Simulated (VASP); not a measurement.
# SiO2 (P4_2/mnm) in VASP: single point with PBE

Aim: the single point of SiO2 with PBE.

Program: VASP 6.6.1. These are calculated values, not measurements. Logs are shortened: lines on timing, memory, paths and dates and some standing lists are left out, and cuts for length are marked.

### Step 1. The cell of the first run

It takes space group P4_2/mnm (No. 136, tetragonal). The conventional cell has a = 4.231 Å, b = 4.231 Å, c = 2.696 Å, α = 90.00°, β = 90.00°, γ = 90.00°. Si (site symmetry mmm) has 6 O at 1.78 to 1.83 Å within 2.4 Å. O (site symmetry m2m) has 3 Si at 1.78 to 1.83 Å and 1 O at 2.32 Å within 2.4 Å.

### Step 2. Single point, PBE

The input, INCAR:

```
SYSTEM = SiO2
ALGO     = Normal         ! electronic algorithm
EDIFF    = 1E-6           ! SCF threshold, eV
ENCUT    = 600            ! plane-wave cutoff, eV
GGA      = PE             ! functional
GGA_COMPAT= .FALSE.      
ISIF     = 2              ! what is computed and relaxed
ISMEAR   = 0              ! smearing method
LASPH    = .TRUE.         ! aspherical terms in the spheres
LCHARG   = .FALSE.        ! write CHGCAR
LREAL    = .FALSE.        ! projectors in reciprocal space
LWAVE    = .FALSE.        ! write WAVECAR
NBANDS   = 25             ! bands
NELM     = 120            ! most SCF steps
PREC     = Accurate       ! precision mode
SIGMA    = 0.1            ! smearing width, eV
```

The input, KPOINTS:

```
k-points
0
G
  4 4 6
  0 0 0
```

The input, POSCAR:

```
SiO2
1.0
    4.2309470343      0.0000000000      0.0000000000
    0.0000000000      4.2309470343      0.0000000000
    0.0000000000      0.0000000000      2.6960927402
Si O
2 4
Direct
    0.0000000000      0.0000000000      0.0000000000
    0.5000000000      0.5000000000      0.5000000000
    0.6940000000      0.6940000000      0.0000000000
    0.3060000000      0.3060000000      0.0000000000
    0.8060000000      0.1940000000      0.5000000000
    0.1940000000      0.8060000000      0.5000000000
```

Potentials or basis: VASP PAW PBE potentials, release 64 (Si, O).

Started as:

```sh
cat potpaw_PBE.64/Si/POTCAR potpaw_PBE.64/O/POTCAR > POTCAR
mpirun -np 1 vasp_std > vasp.out
```

OUTCAR:

```text
SYSTEM = SiO2
   EDIFF = 1E-6
   ENCUT = 600
   GGA = PE
   ISIF = 2
   ISMEAR = 0
   LASPH = .TRUE.
   LREAL = .FALSE.
   NELM = 120
   PREC = Accurate

 ion  position               nearest neighbor table
   1  0.000  0.000  0.000-   5 1.78   6 1.78   5 1.78   6 1.78   3 1.83   4 1.83
   2  0.500  0.500  0.500-   3 1.78   4 1.78   3 1.78   4 1.78   5 1.83   6 1.83
   3  0.694  0.694  0.000-   2 1.78   2 1.78   1 1.83
   4  0.306  0.306  0.000-   2 1.78   2 1.78   1 1.83
   5  0.806  0.194  0.500-   1 1.78   1 1.78   2 1.83
   6  0.194  0.806  0.500-   1 1.78   1 1.78   2 1.83

  LATTYP: Found a simple tetragonal cell.
 ALAT       =     4.2309470343
 C/A-ratio  =     0.6372315036

  Lattice vectors:

 A1 = (   4.2309470343,   0.0000000000,   0.0000000000)
 A2 = (   0.0000000000,   4.2309470343,   0.0000000000)
 A3 = (   0.0000000000,   0.0000000000,   2.6960927402)

Analysis of symmetry for initial positions (statically):
=====================================================================
 Subroutine PRICEL returns:
 Original cell was already a primitive cell.

 Routine SETGRP: Setting up the symmetry group for a
 simple tetragonal supercell.

 Subroutine GETGRP returns: Found 16 space group operations
 (whereof  8 operations were pure point group operations)
 out of a pool of 16 trial point group operations.

The static configuration has the point symmetry D_2h.
 The point group associated with its full space group is D_4h.

Analysis of symmetry for dynamics (positions and initial velocities):
=====================================================================
 Subroutine PRICEL returns:
 Original cell was already a primitive cell.

 Routine SETGRP: Setting up the symmetry group for a
 simple tetragonal supercell.

 Subroutine GETGRP returns: Found 16 space group operations
 (whereof  8 operations were pure point group operations)
 out of a pool of 16 trial point group operations.

The dynamic configuration has the point symmetry D_2h.
 The point group associated with its full space group is D_4h.

 Subroutine INISYM returns: Found 16 space group operations
 (whereof  8 operations are pure point group operations),
 and found     1 'primitive' translations

----------------------------------------------------------------------------------------

                                     Primitive cell

  volume of cell :      48.2625

  direct lattice vectors                    reciprocal lattice vectors
     4.230947034  0.000000000  0.000000000     0.236353703  0.000000000  0.000000000
     0.000000000  4.230947034  0.000000000     0.000000000  0.236353703  0.000000000
     0.000000000  0.000000000  2.696092740     0.000000000  0.000000000  0.370907122

  length of vectors
     4.230947034  4.230947034  2.696092740     0.236353703  0.236353703  0.370907122

  position of ions in fractional coordinates (direct lattice)
     0.000000000  0.000000000  0.000000000
     0.500000000  0.500000000  0.500000000
     0.694000000  0.694000000  0.000000000
     0.306000000  0.306000000  0.000000000
     0.806000000  0.194000000  0.500000000
     0.194000000  0.806000000  0.500000000

  ion indices of the primitive-cell ions
   primitive index   ion index
                 1           1
                 2           2
                 3           3
                 4           4
                 5           5
                 6           6

----------------------------------------------------------------------------------------

 KPOINTS: k-points

Automatic generation of k-mesh.
 Grid dimensions read from file:
 generate k-points for:    4    4    6

 Generating k-lattice:

  Cartesian coordinates                     Fractional coordinates (reciprocal lattice)
     0.059088426  0.000000000  0.000000000     0.250000000  0.000000000  0.000000000
     0.000000000  0.059088426  0.000000000     0.000000000  0.250000000  0.000000000
     0.000000000  0.000000000  0.061817854     0.000000000  0.000000000  0.166666667

  Length of vectors
     0.059088426  0.059088426  0.061817854

  Shift w.r.t. Gamma in fractional coordinates (k-lattice)
     0.000000000  0.000000000  0.000000000

 Subroutine IBZKPT returns following result:
 ===========================================

 Found     24 irreducible k-points:

 Following reciprocal coordinates:
            Coordinates               Weight
  0.000000  0.000000  0.000000      1.000000
  0.250000  0.000000  0.000000      4.000000
  0.500000  0.000000  0.000000      2.000000
  0.250000  0.250000  0.000000      4.000000
  0.500000  0.250000  0.000000      4.000000
  0.500000  0.500000  0.000000      1.000000
[... 16 lines left out ...]
  0.500000  0.250000  0.500000      4.000000
  0.500000  0.500000  0.500000      1.000000
   k-points           NKPTS =     24   k-points in BZ     NKDIM =     24   number of bands    NBANDS=     25
   number of dos      NEDOS =    301   number of ions     NIONS =      6
   total plane-waves  NPLWV =  31104
   dimension x,y,z NGX =    36 NGY =   36 NGZ =   24
   dimension x,y,z NGXF=    72 NGYF=   72 NGZF=   48
   ions per type =               2   4
   NGX,Y,Z   is equivalent  to a cutoff of  14.15, 14.15, 14.80 a.u.
   NGXF,Y,Z  is equivalent  to a cutoff of  28.29, 28.29, 29.60 a.u.
 SYSTEM =  SiO2
   PREC   = accura    normal or accurate (medium, high low for compatibility)
   ISTART =      0    job   : 0-new  1-cont  2-samecut
   ICHARG =      2    charge: 1-file 2-atom 10-const
   ISPIN  =      1    spin polarized calculation?
   LNONCOLLINEAR =      F non collinear calculations
   LSORBIT =      F    spin-orbit coupling
   LASPH  =      T    aspherical Exc in radial PAW
   ENCUT  =  600.0 eV  44.10 Ry    6.64 a.u.   8.45  8.45  5.38*2*pi/ulx,y,z
   NELM   =    120;   NELMIN=  2; NELMDL= -5     # of ELM steps
   EDIFF  = 0.1E-05   stopping-criterion for ELM
   LREAL  =      F    real-space projection
   EDIFFG = 0.1E-04   stopping-criterion for IOM
   NSW    =      0    number of steps for IOM
   IBRION =     -1    ionic relax: 0-MD 1-quasi-New 2-CG
   NFREE  =      0    steps in history (QN), initial steepest desc. (CG)
   ISIF   =      2    stress and relaxation
   ISYM   =      2    0-nonsym 1-usesym 2-fastsym
   POTIM  = 0.5000    time-step for ionic-motion
   TEBEG  =    0.0;   TEEND  =   0.0 temperature during run
   PSTRESS=    0.0 pullay stress
   NELECT =      32.0000    total number of electrons
   NUPDOWN=      -1.0000    fix difference up-down
   EMIN   =  10.00;   EMAX   =-10.00  energy-range for DOS
   EFERMI =   0.00;   METHOD = LEGACY
   ISMEAR =     0;   SIGMA  =   0.10  broadening in eV -4-tet -1-fermi 0-gaus
   EFERMI_NEDOS =   21; number of points for ismear=-14 and -15
   IALGO  =     38    algorithm
   IMIX   =      4    mixing-type and parameters
     AMIX     =   0.40;   BMIX     =  1.00
     AMIX_MAG =   1.60;   BMIX_MAG =  1.00
  volume/ion in A,a.u.               =       8.04        54.28
  Fermi-wavevector in a.u.,A,eV,Ry     =   1.427540  2.697659 27.726894  2.037869
  Thomas-Fermi vector in A             =   2.547698
   LORBIT       =      0    0 simple, 1 ext, 2 COOP (PROOUT), +10 PAW based schemes
   GGA     = PE    functional components
   LHFCALC =     F    Hartree Fock is set to
   AEXX    =    0.0000 exact exchange contribution
   IVDW    =     0    specifies the selected vdW correction
   LEPSILON=     F    determine dielectric tensor
   LRPA    =     F    only Hartree local field effects (RPA)
 non-spin polarized calculation
 Gauss-broadening in eV      SIGMA  =   0.10
  energy-cutoff  :      600.00
  volume of cell :       48.26
 maximum number of plane-waves:      1634
 NGX is ok and might be reduce to    36
   NGX = 17   NGY = 17   NGZ = 11

 number of electron      32.0000008 magnetization

 Free energy of the ion-electron system (eV)
  ---------------------------------------------------
  ext. energy  EPLUGINS =         0.00000000
  ---------------------------------------------------
  free energy    TOTEN  =       -46.32927721 eV

  energy without entropy =      -46.32927721  energy(sigma->0) =      -46.32927721

 E-fermi :   8.2775     XC(G=0): -12.0855

 val. band max:        7.7524163968   @ k =   0.0000   0.0000   0.0000
 cond. band min:      12.7309930532   @ k =   0.0000   0.0000   0.0000
 fundamental gap:      4.9785766564
 Fermi energy:         8.2774535491

 k-point     1 :       0.0000    0.0000    0.0000
  band No.  band energies     occupation
      1     -14.4596      2.00000
      2     -11.0116      2.00000
      3     -11.0116      2.00000
      4     -10.7896      2.00000
      5      -2.9264      2.00000
      6       1.5002      2.00000
[... 17 lines left out ...]
     24      21.5242      0.00000
     25      23.0326      0.00000

 k-point     2 :       0.2500    0.0000    0.0000
  band No.  band energies     occupation
      1     -14.1490      2.00000
      2     -12.0502      2.00000
      3     -10.8612      2.00000
      4     -10.3791      2.00000
      5      -2.4835      2.00000
      6       0.2222      2.00000
[... 17 lines left out ...]
     24      20.8952      0.00000
     25      22.7544      0.00000

 k-point     3 :       0.5000    0.0000    0.0000
  band No.  band energies     occupation
      1     -13.2758      2.00000
      2     -13.2758      2.00000
      3     -10.5268      2.00000
      4     -10.5268      2.00000
      5      -1.3484      2.00000
      6      -1.3484      2.00000
[... 552 lines left out ...]
 k-point    23 :       0.5000    0.2500    0.5000
  band No.  band energies     occupation
      1     -11.6120      2.00000
      2     -11.6120      2.00000
      3     -10.4814      2.00000
      4     -10.4814      2.00000
      5      -2.2896      2.00000
      6      -2.2896      2.00000
[... 17 lines left out ...]
     24      21.1772      0.00000
     25      22.7827      0.00000

 k-point    24 :       0.5000    0.5000    0.5000
  band No.  band energies     occupation
      1     -11.5788      2.00000
      2     -11.5788      2.00000
      3     -10.4533      2.00000
      4     -10.4533      2.00000
      5      -2.7744      2.00000
      6      -2.7744      2.00000
[... 17 lines left out ...]
     24      21.6764      0.00000
     25      22.8656      0.00000

------------------------ aborting loop because EDIFF is reached ----------------------------------------

  FORCE on cell =-STRESS in cart. coord.  units (eV):
  Direction    XX          YY          ZZ          XY          YZ          ZX
  --------------------------------------------------------------------------------------
  -------------------------------------------------------------------------------------
  Total       -0.2434807     -0.2434807     -0.2479561     -0.0000000      0.0000000      0.0000000
  in kB       -8.0828624     -8.0828624     -8.2314306     -0.0000000      0.0000000      0.0000000
  external PRESSURE =      -8.1323851 kB  Pullay stress =       0.0000000 kB

 VOLUME and BASIS-vectors are now :
 -----------------------------------------------------------------------------
  energy-cutoff  :      600.00
  volume of cell :       48.26
      direct lattice vectors                 reciprocal lattice vectors
     4.230947034  0.000000000  0.000000000     0.236353703  0.000000000  0.000000000
     0.000000000  4.230947034  0.000000000     0.000000000  0.236353703  0.000000000
     0.000000000  0.000000000  2.696092740     0.000000000  0.000000000  0.370907122

 POSITION                                       TOTAL-FORCE (eV/Angst)
 -----------------------------------------------------------------------------------
      0.00000      0.00000      0.00000         0.000000      0.000000      0.000000
      2.11547      2.11547      1.34805         0.000000      0.000000      0.000000
      2.93628      2.93628      0.00000        -0.095396     -0.095396     -0.000000
      1.29467      1.29467      0.00000         0.095396      0.095396      0.000000
      3.41014      0.82080      1.34805         0.095396     -0.095396     -0.000000
      0.82080      3.41014      1.34805        -0.095396      0.095396      0.000000
 -----------------------------------------------------------------------------------
    total drift:                               -0.000000      0.000000      0.000000

  FREE ENERGIE OF THE ION-ELECTRON SYSTEM (eV)
  ---------------------------------------------------
  free  energy   TOTEN  =       -46.3292772079 eV

  energy  without entropy=      -46.3292772079  energy(sigma->0) =      -46.32927721
```

It took 15 s on 1 thread of Intel Xeon 8481C, shared host; peak memory 0.18 GiB.

Results:

```
Free energy            : -46.3293 eV
Pressure               : -0.8 GPa
Largest force          : 0.135 eV/Å
Band gap on the k mesh : 4.98 eV
```

Forces on the atoms (eV/Å):
```
Si   0.000  0.000  0.000
Si   0.000  0.000  0.000
O   -0.095 -0.095  0.000
O    0.095  0.095  0.000
O    0.095 -0.095  0.000
O   -0.095  0.095  0.000
```

Levels at points of the mesh, in eV from the valence-band top:
```
           k point  band 13  band 14  band 15  band 16  band 17  band 18  band 19  band 20
(0.00, 0.00, 0.00)    -2.48    -0.86    -0.86     0.00     4.98     6.58     8.22     8.22
(0.50, 0.00, 0.00)    -2.61    -2.61    -1.03    -1.03     7.27     7.27     8.83     8.83
(0.50, 0.50, 0.00)    -2.59    -2.59    -2.17    -2.17     7.01     7.01     9.75     9.75
(0.00, 0.00, 0.50)    -2.90    -2.90    -2.56    -2.56     8.61     8.61    12.29    12.29
(0.50, 0.00, 0.50)    -2.21    -2.21    -1.67    -1.67     8.39     8.39     9.45     9.45
(0.50, 0.50, 0.50)    -1.70    -1.70    -1.48    -1.48     6.74     6.74    10.75    10.75
```
